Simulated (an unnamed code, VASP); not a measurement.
## Si in VASP and in the unnamed code

File INCAR:

```
ALGO = Normal
EDIFF = 1E-6
ENCUT = 520
GGA = PE
ISIF = 2
ISMEAR = 0
LASPH = T
LCHARG = F
LREAL = F
LWAVE = F
NBANDS = 16
NELM = 100
PREC = Accurate
SIGMA = 0.05
```

File KPOINTS:

```
k-points
0
Gamma
  8 8 6
```

Contents of POSCAR:

```
Si
1.0
    0.0000000000     -2.7347607592     -2.7347607592
    0.0000000000      2.7347607592     -2.7347607592
    5.4695215184      0.0000000000      0.0000000000
Si
4
Direct
    0.5157327541      0.5205649944      0.0000000000
   -0.0157327541     -0.0205649944      0.5000000000
    1.0001234603      0.4621760298      0.2500000000
    0.4998765397      0.0378239702      0.7500000000
```

Input for the unnamed code:

```yaml
crystal:
  lattice:
    - [0.0, -2.7347607592, -2.7347607592]
    - [0.0, 2.7347607592, -2.7347607592]
    - [5.4695215184, 0.0, 0.0]
  atoms:
    - { symbol: Si, position: [0.5157327541, 0.5205649944, 0.0] }
    - { symbol: Si, position: [-0.0157327541, -0.0205649944, 0.5] }
    - { symbol: Si, position: [1.0001234603, 0.4621760298, 0.25] }
    - { symbol: Si, position: [0.4998765397, 0.0378239702, 0.75] }
basis:
  ecutwfc: 420
kpoints:
  mp_grid: { grid: [8, 8, 6] }
hamiltonian:
  xc: pbe
  pseudopotentials: { kind: paw, paw: { folder: soft_1 } }
scf:
  occupations: { method: gaussian, width: 0.05 }
output:
  forces: true
  stress: true
  eigenvalues: true
```

Change from the starting cell: mode 4 frozen in at -0.117 Å and mode 9 at -0.045 Å (largest displacements).

Alike in both runs: task single point; functional PBE; k mesh 8 × 8 × 6; occupations gaussian, width 0.05 eV; no spin polarisation.

|  | VASP | unnamed code |
| --- | --- | --- |
| version | VASP 6.6.1 | unnamed code |
| potentials or method | VASP PAW PBE potentials, release 64 (Si) | scalar-relativistic, plane waves, PAW |
| plane-wave cutoff (eV) | 520 | 420 |
| valence electrons in the cell | 16 | 16 |

VASP gave:

```
gap on the k mesh at the Fermi level (eV)                     : 0.53
least direct gap on the mesh (eV)                             : 0.67
pressure (GPa)                                                : -0.1
traceless stress, the component that is largest in VASP (GPa) : -0.36
rms of the force components (eV/Å)                            : 0.547
```

Which values does the unnamed code return?

gap on the k mesh at the Fermi level (eV): 0.53; least direct gap on the mesh (eV): 0.67; pressure (GPa): -0.1; traceless stress, the component that is largest in VASP (GPa): -0.36; rms of the force components (eV/Å): 0.548.

Atom by atom the forces differ by 0.002 eV/Å (rms over components).

Time and hardware:

- unnamed code: 28 s of wall time on 1 thread of an Arm Neoverse N1, started by `dft run input.yaml --threads 1 --pin off --max-ram 2048MiB --backend cpu --events-out ev --progress --plain --runs-dir out`.

Each run was timed once on a shared host, so it is rough. A time includes anything else that the run computed. The unnamed code was a development build.
